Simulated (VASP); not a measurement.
Set up this calculation in VASP 6.6.1, as the native input.

```
Task                   : single point
Functional             : PBEsol
Potentials or basis    : VASP PAW PBE potentials, release 64 (S)
Cutoff                 : 500 eV
k mesh                 : 5 × 5 × 8
Occupations            : fermi-dirac, width 0.02 eV
Spin                   : no spin polarisation
Dipole correction      : no
Further INCAR settings : ALGO = Normal; EDIFF = 1e-06; NBANDS = 20
```

The structure of S lies in POSCAR:

```
S
1.0
    4.4784099028      0.0000000000      0.0000000000
    0.0000000000      4.4784099028      0.0000000000
    0.0000000000      0.0000000000      2.4173246556
S
4
Direct
    0.8418239598      0.8418239598      0.5000000000
    0.1581760402      0.1581760402      0.5000000000
    0.3418239598      0.6581760402      0.0000000000
    0.6581760402      0.3418239598      0.0000000000
```

These files were run (other wordings do the same):

INCAR

```
SYSTEM = S
PREC = Accurate ; ENCUT = 500
EDIFF = 1E-6 ; ISMEAR = -1
SIGMA = 0.02 ; LREAL = .False.
LASPH = .True. ; NELM = 120
ALGO = Normal ; ISIF = 2
LWAVE = .False. ; LCHARG = .False.
GGA = PS ; NBANDS = 20
GGA_COMPAT = .False.
```

KPOINTS

```
regular mesh
0
Gamma
  5 5 8
  0 0 0
```

Potentials or basis: VASP PAW PBE potentials, release 64 (S).

Run with:

```sh
$ cat potpaw_PBE.64/S/POTCAR > POTCAR
$ mpirun -np 1 vasp_std > vasp.out
```

Results of the run:

* Pressure: 44.6 GPa
* Largest force: 0.140 eV/Å
* Band gap on the k mesh: zero (bands 12 and 13 overlap by 6.49 eV)

Caveat: the cell stands under pressure; the PAW data sets were made with another functional, which shifts forces and pressure a little.

It took 17 s on 1 thread of Intel Xeon 8481C, with other jobs on the host, peak memory 0.16 GiB.
